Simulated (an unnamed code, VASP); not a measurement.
TaF: VASP beside the unnamed code

```
Ta F
1.0
     3.24595    0.00000    0.00000
     0.00000    3.24595    0.00000
     0.00000    0.00000    2.64174
Ta F
1 1
Direct
  0.50000 0.50000 0.50000
  0.00000 0.00000 0.50000
```

Alike in both runs: functional PBE; k mesh 6 × 6 × 6; occupations gaussian, width 0.2 eV; no spin polarisation.

The unnamed code relaxed the structure, and its values are those at the end. VASP's run is a single point on that final structure, the one shown.

|  | VASP | unnamed code |
| --- | --- | --- |
| version | VASP 6.6.1 | unnamed code |
| potentials or method | VASP PAW PBE potentials, release 64 (Ta_pv, F) | scalar-relativistic, plane waves, PAW |
| plane-wave cutoff (eV) | 600 | 420 |
| valence electrons in the cell | 18 | 20 |

```csv
,VASP,unnamed code,unnamed code less VASP
gap on the k mesh at the Fermi level (eV),none,none,-
pressure (GPa),0.1,0.1,-0.02
```

A gap of «none» marks a metal or a gap that the smearing closes. VASP's potentials hold 18 valence electrons a cell and the unnamed code's 20, so a difference there can come from the potentials and not from the codes.

The k mesh is coarse, so the values compare programs but aren't converged. Spin-orbit coupling is off throughout.

How long it took:

|  | VASP | unnamed code |
| --- | --- | --- |
| wall time | not given | 10 s |
| run on | 1 core | 1 thread |
| processor | Intel Xeon Platinum 8375C (Ice Lake) | Arm Neoverse V2 |
| launch command | `mpirun -np 1 vasp_std > vasp.out` | `dft run input.yaml --threads 1 --pin off --max-ram 2560MiB --backend cpu --events-out ev --progress --plain --runs-dir out` |

Each run was timed once on a host shared with other jobs, which can slow it. The unnamed code's time covers its whole relaxation, of 9 steps. The unnamed code was a development build.
